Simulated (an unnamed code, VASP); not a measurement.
## One calculation of Zr4Cl, two programs

INCAR

```
SYSTEM = Zr4Cl
PREC = Accurate
ENCUT = 600
EDIFF = 1E-7
ISMEAR = 0
SIGMA = 0.1
LREAL = .False.
LASPH = .True.
NELM = 60
ALGO = Normal
ISIF = 3
LWAVE = .False.
LCHARG = .False.
GGA = PE
IBRION = 2
NSW = 100
EDIFFG = -0.01
```

Contents of KPOINTS:

```
regular mesh
0
Gamma
  8 8 8
  0 0 0
```

File POSCAR:

```
Zr4Cl
1.0
    4.8288199961      0.0000000000      0.0000000000
    0.0000000000      4.8288199961      0.0000000000
    0.0000000000      0.0000000000      4.8288199961
Zr Cl
4 1
Direct
    0.5000000000      0.0000000000      0.0000000000
    0.0000000000      0.5000000000      0.0000000000
    0.0000000000      0.0000000000      0.5000000000
    0.5000000000      0.5000000000      0.5000000000
    0.0000000000      0.0000000000      0.0000000000
```

Input for the unnamed code:

```yaml
crystal:
  lattice:
    - [4.8288199961, 0.0, 0.0]
    - [0.0, 4.8288199961, 0.0]
    - [0.0, 0.0, 4.8288199961]
  atoms:
    - { symbol: Zr, position: [0.5, 0.0, 0.0] }
    - { symbol: Zr, position: [0.0, 0.5, 0.0] }
    - { symbol: Zr, position: [0.0, 0.0, 0.5] }
    - { symbol: Zr, position: [0.5, 0.5, 0.5] }
    - { symbol: Cl, position: [0.0, 0.0, 0.0] }
basis:
  ecutwfc: 420
kpoints:
  mp_grid: { grid: [8, 8, 8] }
hamiltonian:
  xc: pbe
scf:
  occupations: { method: gaussian, width: 0.1 }
output:
  forces: true
  stress: true
  eigenvalues: true
relax:
  adjacent_minimum: "off"
  f_tol: 0.01
  max_steps: 80
  cell: { stress_tol: 0.05 }
```

Alike in both runs: task relaxation of cell and atoms; functional PBE; k mesh 8 × 8 × 8; occupations gaussian, width 0.1 eV; no spin polarisation.

|  | VASP | unnamed code |
| --- | --- | --- |
| version | VASP 6.6.1 | unnamed code |
| potentials or method | VASP PAW PBE potentials, release 64 (Zr_sv, Cl) | scalar-relativistic, plane waves, PAW |
| plane-wave cutoff (eV) | 600 | 420 |
| valence electrons in the cell | 55 | 55 |

```csv
,VASP,unnamed code,unnamed code less VASP
"gap on the k mesh at the Fermi level, each at its own relaxed structure (eV)",none,none,-
relaxed volume (Å³/atom),22.57,22.54,-0.030
relaxed length of the cell vector where the two differ most in proportion (Å),4.833,4.831,-0.0021
```

A gap of «none» marks a metal or a gap that the smearing closes.

Run times:

- unnamed code: 23 s of wall time on 1 thread of an Intel Xeon Platinum 8488C (Sapphire Rapids), started by `dft run input.yaml --threads 1 --pin off --max-ram 2560MiB --backend cpu --events-out ev --progress --plain --runs-dir out`.

Each run was timed once on a shared host, so it is rough. The unnamed code's time covers its whole relaxation, of 4 steps. The unnamed code was a development build.
